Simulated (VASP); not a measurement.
# SiSn7O15 (a cell with a defect) in VASP: single point with PBE

Aim: the single point of SiSn7O15 (a cell with a defect) with PBE.

Program: VASP 6.6.1. These are calculated values, not measurements. Logs are shortened: lines on timing, memory, paths and dates and some standing lists are left out, and cuts for length are marked.

## 1. The cell of the first run

The cell holds a defect, 23 atoms: a = 6.827 Å, b = 6.827 Å, c = 6.476 Å, α = 90.00°, β = 90.00°, γ = 90.00°.

## 2. Single point, PBE

File INCAR:

```
SYSTEM = SiSn7O15
PREC = Accurate
ENCUT = 520
EDIFF = 1E-6
ISMEAR = -1
SIGMA = 0.01
LREAL = .False.
LASPH = .True.
NELM = 120
ALGO = Normal
ISIF = 2
LWAVE = .False.
LCHARG = .False.
GGA = PE
NBANDS = 113
GGA_COMPAT = .False.
```

File KPOINTS:

```
Automatic mesh
0
Gamma
  1 1 1
  0.25 0.25 0.25
```

File POSCAR:

```
SiSn7O15
1.0
    4.8274600300      4.8274600300      0.0000000000
   -4.8274600300      4.8274600300      0.0000000000
    0.0000000000      0.0000000000      6.4759066800
Sn O Si
7 15 1
Direct
   -0.0015802306      0.5139788801      0.2254232607
    0.5042234394     -0.0055897925      0.2569210895
    0.0032380382     -0.0088337345      0.0002932408
    0.5020012563      0.4927487717     -0.0005918862
    0.0066432451      0.5132616292      0.7749733355
    0.5021189166     -0.0034935556      0.7426663536
    0.0037497980      0.0327169980      0.5003148069
   -0.0048311120      0.8105635211      0.2590347704
    0.4987670504      0.3232733136      0.2958201986
    0.0069217559      0.1960984646      0.2269464451
    0.5072161105      0.6718387060      0.2994536666
    0.3153177842     -0.0153670874     -0.0001658455
    0.7986114802      0.5104717563     -0.0043674193
    0.2064322633      0.5257482163      0.0036873601
    0.6913746524     -0.0044529628     -0.0003148594
    0.0011259544      0.8099999743      0.7392615794
    0.4967236363      0.3214252403      0.7019645626
    0.0100177940      0.1964191302      0.7741989265
    0.5070955502      0.6697987099      0.7008947510
    0.3041858433     -0.0029603559      0.4979034071
    0.0049187357      0.4284516054      0.5005136980
    0.7021950423      0.0082825129      0.5017981513
    0.5021310347      0.4964040065      0.4993757878
```

Potentials or basis: VASP PAW PBE potentials, release 64 (Sn_d, O, Si).

Started as:

```console
cat potpaw_PBE.64/Sn_d/POTCAR potpaw_PBE.64/O/POTCAR potpaw_PBE.64/Si/POTCAR > POTCAR
mpirun -np 1 vasp_std > vasp.out
```

OUTCAR:

```text
SYSTEM = SiSn7O15
   PREC = Accurate
   ENCUT = 520
   EDIFF = 1E-6
   ISMEAR = -1
   LREAL = .False.
   LASPH = .True.
   NELM = 120
   ISIF = 2
   GGA = PE

 ion  position               nearest neighbor table
   1  0.998  0.514  0.225-  21 1.88  13 2.02  14 2.02   8 2.04  10 2.17   5 2.92   5 3.56   3 3.57
                             4 3.69   7 3.74   4 3.74
   2  0.504  0.994  0.257-  20 2.07  22 2.09  15 2.10  12 2.11  11 2.22   9 2.26   6 3.15   6 3.33

   3  0.003  0.991  0.000-  18 2.03  10 2.03   8 2.08  16 2.09  15 2.13  12 2.13   7 3.25   7 3.25
                             1 3.57   5 3.57
   4  0.502  0.493  0.999-  13 2.03  14 2.03   9 2.24  17 2.25  19 2.28  11 2.30  23 3.24  23 3.24
                             5 3.68   1 3.69   1 3.74   5 3.74
   5  0.007  0.513  0.775-  21 1.87  13 2.01  14 2.02  16 2.04  18 2.16   1 2.92   1 3.56   3 3.57
                             4 3.68   7 3.73   4 3.74
   6  0.502  0.997  0.743-  22 2.07  20 2.08  12 2.10  15 2.11  17 2.23  19 2.25   2 3.15   2 3.33
                             7 3.76
   7  0.004  0.033  0.500-  22 2.07  20 2.07  10 2.09  18 2.10  16 2.17   8 2.18  21 2.70   3 3.25
                             3 3.25   5 3.73   1 3.74   6 3.76
   8  0.995  0.811  0.259-   1 2.04   3 2.08   7 2.18
   9  0.499  0.323  0.296-  23 1.77   4 2.24   2 2.26
  10  0.007  0.196  0.227-   3 2.03   7 2.09   1 2.17
  11  0.507  0.672  0.299-  23 1.76   2 2.22   4 2.30
  12  0.315  0.985  1.000-   6 2.10   2 2.11   3 2.13
  13  0.799  0.510  0.996-   5 2.01   1 2.02   4 2.03
  14  0.206  0.526  0.004-   5 2.02   1 2.02   4 2.03
  15  0.691  0.996  1.000-   2 2.10   6 2.11   3 2.13
  16  0.001  0.810  0.739-   5 2.04   3 2.09   7 2.17
  17  0.497  0.321  0.702-  23 1.77   6 2.23   4 2.25
  18  0.010  0.196  0.774-   3 2.03   7 2.10   5 2.16
  19  0.507  0.670  0.701-  23 1.76   6 2.25   4 2.28
  20  0.304  0.997  0.498-   7 2.07   2 2.07   6 2.08
  21  0.005  0.428  0.501-   5 1.87   1 1.88   7 2.70
  22  0.702  0.008  0.502-   7 2.07   6 2.07   2 2.09
  23  0.502  0.496  0.499-  19 1.76  11 1.76   9 1.77  17 1.77   4 3.24   4 3.24

  LATTYP: Found a simple tetragonal cell.
 ALAT       =     6.8270594462
 C/A-ratio  =     0.9485645659

  Lattice vectors:

 A1 = (   4.8274600300,   4.8274600300,   0.0000000000)
 A2 = (  -4.8274600300,   4.8274600300,   0.0000000000)
 A3 = (   0.0000000000,   0.0000000000,   6.4759066800)

Analysis of symmetry for initial positions (statically):
=====================================================================
 Subroutine PRICEL returns:
 Original cell was already a primitive cell.

 Routine SETGRP: Setting up the symmetry group for a
 simple tetragonal supercell.

 Subroutine GETGRP returns: Found  1 space group operations
 (whereof  1 operations were pure point group operations)
 out of a pool of 16 trial point group operations.

The static configuration has the point symmetry C_1 .

Analysis of symmetry for dynamics (positions and initial velocities):
=====================================================================
 Subroutine PRICEL returns:
 Original cell was already a primitive cell.

 Routine SETGRP: Setting up the symmetry group for a
 simple tetragonal supercell.

 Subroutine GETGRP returns: Found  1 space group operations
 (whereof  1 operations were pure point group operations)
 out of a pool of 16 trial point group operations.

The dynamic configuration has the point symmetry C_1 .

 Subroutine INISYM returns: Found  1 space group operations
 (whereof  1 operations are pure point group operations),
 and found     1 'primitive' translations

----------------------------------------------------------------------------------------

                                     Primitive cell

  volume of cell :     301.8339

  direct lattice vectors                    reciprocal lattice vectors
     4.827460030  4.827460030  0.000000000     0.103574136  0.103574136  0.000000000
    -4.827460030  4.827460030  0.000000000    -0.103574136  0.103574136  0.000000000
     0.000000000  0.000000000  6.475906680     0.000000000  0.000000000  0.154418532

  length of vectors
     6.827059446  6.827059446  6.475906680     0.146475947  0.146475947  0.154418532

  position of ions in fractional coordinates (direct lattice)
     0.998419769  0.513978880  0.225423261
     0.504223439  0.994410208  0.256921089
     0.003238038  0.991166265  0.000293241
     0.502001256  0.492748772  0.999408114
     0.006643245  0.513261629  0.774973336
     0.502118917  0.996506444  0.742666354
[... 15 lines left out ...]
     0.702195042  0.008282513  0.501798151
     0.502131035  0.496404007  0.499375788

  ion indices of the primitive-cell ions
   primitive index   ion index
                 1           1
                 2           2
                 3           3
                 4           4
                 5           5
                 6           6
[... 15 lines left out ...]
                22          22
                23          23

----------------------------------------------------------------------------------------

 KPOINTS: Automatic mesh

Automatic generation of k-mesh.
 Grid dimensions read from file:
 generate k-points for:    1    1    1

 Generating k-lattice:

  Cartesian coordinates                     Fractional coordinates (reciprocal lattice)
     0.103574136  0.103574136  0.000000000     1.000000000  0.000000000  0.000000000
    -0.103574136  0.103574136  0.000000000     0.000000000  1.000000000  0.000000000
     0.000000000  0.000000000  0.154418532     0.000000000  0.000000000  1.000000000

  Length of vectors
     0.146475947  0.146475947  0.154418532

  Shift w.r.t. Gamma in fractional coordinates (k-lattice)
     0.250000000  0.250000000  0.250000000

 Subroutine IBZKPT returns following result:
 ===========================================

 Found      4 irreducible k-points:

 Following reciprocal coordinates:
            Coordinates               Weight
  0.250000  0.250000  0.250000      2.000000
 -0.250000  0.250000  0.250000      2.000000
 -0.250000 -0.250000  0.250000      2.000000
  0.250000 -0.250000  0.250000      2.000000
   k-points           NKPTS =      4   k-points in BZ     NKDIM =      4   number of bands    NBANDS=    113
   number of dos      NEDOS =    301   number of ions     NIONS =     23
   total plane-waves  NPLWV = 139968
   dimension x,y,z NGX =    54 NGY =   54 NGZ =   48
   dimension x,y,z NGXF=   108 NGYF=  108 NGZF=   96
   ions per type =               7  15   1
   NGX,Y,Z   is equivalent  to a cutoff of  13.15, 13.15, 12.32 a.u.
   NGXF,Y,Z  is equivalent  to a cutoff of  26.30, 26.30, 24.64 a.u.
 SYSTEM =  SiSn7O15
   PREC   = accura    normal or accurate (medium, high low for compatibility)
   ISTART =      0    job   : 0-new  1-cont  2-samecut
   ICHARG =      2    charge: 1-file 2-atom 10-const
   ISPIN  =      1    spin polarized calculation?
   LNONCOLLINEAR =      F non collinear calculations
   LSORBIT =      F    spin-orbit coupling
   LASPH  =      T    aspherical Exc in radial PAW
   ENCUT  =  520.0 eV  38.22 Ry    6.18 a.u.  12.69 12.69 12.04*2*pi/ulx,y,z
   NELM   =    120;   NELMIN=  2; NELMDL= -5     # of ELM steps
   EDIFF  = 0.1E-05   stopping-criterion for ELM
   LREAL  =      F    real-space projection
   EDIFFG = 0.1E-04   stopping-criterion for IOM
   NSW    =      0    number of steps for IOM
   IBRION =     -1    ionic relax: 0-MD 1-quasi-New 2-CG
   NFREE  =      0    steps in history (QN), initial steepest desc. (CG)
   ISIF   =      2    stress and relaxation
   ISYM   =      2    0-nonsym 1-usesym 2-fastsym
   POTIM  = 0.5000    time-step for ionic-motion
   TEBEG  =    0.0;   TEEND  =   0.0 temperature during run
   PSTRESS=    0.0 pullay stress
   NELECT =     192.0000    total number of electrons
   NUPDOWN=      -1.0000    fix difference up-down
   EMIN   =  10.00;   EMAX   =-10.00  energy-range for DOS
   EFERMI =   0.00;   METHOD = LEGACY
   ISMEAR =    -1;   SIGMA  =   0.01  broadening in eV -4-tet -1-fermi 0-gaus
   EFERMI_NEDOS =   21; number of points for ismear=-14 and -15
   IALGO  =     38    algorithm
   IMIX   =      4    mixing-type and parameters
     AMIX     =   0.40;   BMIX     =  1.00
     AMIX_MAG =   1.60;   BMIX_MAG =  1.00
  volume/ion in A,a.u.               =      13.12        88.56
  Fermi-wavevector in a.u.,A,eV,Ry     =   1.407946  2.660632 26.970982  1.982311
  Thomas-Fermi vector in A             =   2.530153
   LORBIT       =      0    0 simple, 1 ext, 2 COOP (PROOUT), +10 PAW based schemes
   GGA     = PE    functional components
   LHFCALC =     F    Hartree Fock is set to
   AEXX    =    0.0000 exact exchange contribution
   IVDW    =     0    specifies the selected vdW correction
   LEPSILON=     F    determine dielectric tensor
   LRPA    =     F    only Hartree local field effects (RPA)
 non-spin polarized calculation
  energy-cutoff  :      520.00
  volume of cell :      301.83
 maximum number of plane-waves:      8114
 NGX is ok and might be reduce to    50
   NGX = 25   NGY = 25   NGZ = 25

 number of electron     191.9999986 magnetization

 Free energy of the ion-electron system (eV)
  ---------------------------------------------------
  ext. energy  EPLUGINS =         0.00000000
  ---------------------------------------------------
  free energy    TOTEN  =      -140.33543304 eV

  energy without entropy =     -140.33543304  energy(sigma->0) =     -140.33543304

 E-fermi :   7.3313     XC(G=0): -10.6512

 val. band max:        7.0186488652   @ k =   0.2500  -0.2500   0.2500
 cond. band min:       8.2660709218   @ k =   0.2500  -0.2500   0.2500
 fundamental gap:      1.2474220566
 Fermi energy:         7.3313003268

 k-point     1 :       0.2500    0.2500    0.2500
  band No.  band energies     occupation
      1     -16.3327      2.00000
      2     -16.2031      2.00000
      3     -15.7812      2.00000
      4     -15.7106      2.00000
      5     -15.6134      2.00000
      6     -15.5647      2.00000
[... 100 lines left out ...]
    107      12.1418      0.00000
    108      12.5365      0.00000

 k-point     2 :      -0.2500    0.2500    0.2500
  band No.  band energies     occupation
      1     -16.3501      2.00000
      2     -16.1743      2.00000
      3     -15.7951      2.00000
      4     -15.7126      2.00000
      5     -15.6137      2.00000
      6     -15.5628      2.00000
[... 100 lines left out ...]
    107      12.1175      0.00000
    108      12.5084      0.00000

 k-point     3 :      -0.2500   -0.2500    0.2500
  band No.  band energies     occupation
      1     -16.3501      2.00000
      2     -16.1743      2.00000
      3     -15.7962      2.00000
      4     -15.7127      2.00000
      5     -15.6109      2.00000
      6     -15.5641      2.00000
[... 100 lines left out ...]
    107      12.1392      0.00000
    108      12.5202      0.00000

 k-point     4 :       0.2500   -0.2500    0.2500
  band No.  band energies     occupation
      1     -16.3326      2.00000
      2     -16.2032      2.00000
      3     -15.7823      2.00000
      4     -15.7108      2.00000
      5     -15.6107      2.00000
      6     -15.5653      2.00000
[... 100 lines left out ...]
    107      12.1137      0.00000
    108      12.5127      0.00000
 [bands above 108 left out]

------------------------ aborting loop because EDIFF is reached ----------------------------------------

  FORCE on cell =-STRESS in cart. coord.  units (eV):
  Direction    XX          YY          ZZ          XY          YZ          ZX
  --------------------------------------------------------------------------------------
  -------------------------------------------------------------------------------------
  Total        8.7429444      8.1437876     17.5821277      7.4058227      0.0445888      0.0554370
  in kB       46.4088010     43.2283907     93.3284519     39.3111677      0.2366840      0.2942675
  external PRESSURE =      60.9885479 kB  Pullay stress =       0.0000000 kB

 VOLUME and BASIS-vectors are now :
 -----------------------------------------------------------------------------
  energy-cutoff  :      520.00
  volume of cell :      301.83
      direct lattice vectors                 reciprocal lattice vectors
     4.827460030  4.827460030  0.000000000     0.103574136  0.103574136  0.000000000
    -4.827460030  4.827460030  0.000000000    -0.103574136  0.103574136  0.000000000
     0.000000000  0.000000000  6.475906680     0.000000000  0.000000000  0.154418532

 POSITION                                       TOTAL-FORCE (eV/Angst)
 -----------------------------------------------------------------------------------
      2.33862      7.30104      1.45982         0.064490     -0.082143      0.090176
     -2.36636      7.23459      1.66380        -0.022219      0.043000      0.033347
     -4.76918      4.80045      0.00190         0.019058      0.003803     -0.083789
      0.04467      4.80212      6.47207         0.018580     -0.033691     -0.017295
     -2.44568      2.50982      5.01866        -0.001775      0.020218     -0.033135
     -2.38664      7.23455      4.80944         0.046023     -0.050242     -0.033238
[... 15 lines left out ...]
      3.34983      3.42980      3.24960         0.022581      0.014017     -0.077706
      0.02765      4.82039      3.23391        -0.006108      0.024262      0.022802
 -----------------------------------------------------------------------------------
    total drift:                                0.000032     -0.000529      0.000387

  FREE ENERGIE OF THE ION-ELECTRON SYSTEM (eV)
  ---------------------------------------------------
  free  energy   TOTEN  =      -140.3354330357 eV

  energy  without entropy=     -140.3354330357  energy(sigma->0) =     -140.33543304
```

It took 5.2 min on 1 thread of Intel Xeon 8481C, shared host; peak memory 0.39 GiB.

What came out:

* Free energy: -140.3354 eV
* Pressure: 6.1 GPa
* Largest force: 0.159 eV/Å
* Band gap on the k mesh: 1.25 eV

Forces on the atoms (eV/Å):
```
Sn   0.064 -0.082  0.090
Sn  -0.022  0.043  0.033
Sn   0.019  0.004 -0.084
Sn   0.019 -0.034 -0.017
Sn  -0.002  0.020 -0.033
Sn   0.046 -0.050 -0.033
Sn  -0.023  0.015 -0.001
O    0.028  0.012  0.079
O    0.093 -0.025 -0.002
O   -0.062  0.034 -0.018
O    0.050 -0.008 -0.070
O   -0.025  0.003  0.046
O   -0.057 -0.008  0.101
O    0.042  0.014 -0.004
O    0.020 -0.007 -0.042
O   -0.044  0.021  0.054
O   -0.027  0.008  0.070
O    0.003 -0.002 -0.028
O   -0.099  0.019  0.006
O   -0.046 -0.029  0.067
O    0.007  0.012 -0.158
O    0.023  0.014 -0.078
Si  -0.006  0.024  0.023
```

Stress tensor (GPa, compression positive):
```
4.64 3.93 0.03
3.93 4.32 0.02
0.03 0.02 9.33
```

Levels at points of the mesh, in eV from the valence-band top:
```tsv
k point	band 94	band 95	band 96	band 97	band 98	band 99
(0.25, 0.25, 0.25)	-2.54	-2.31	-0.01	1.26	1.62	2.02
```

Caveat: spin-orbit coupling is left out, which moves the levels of the heavy elements.
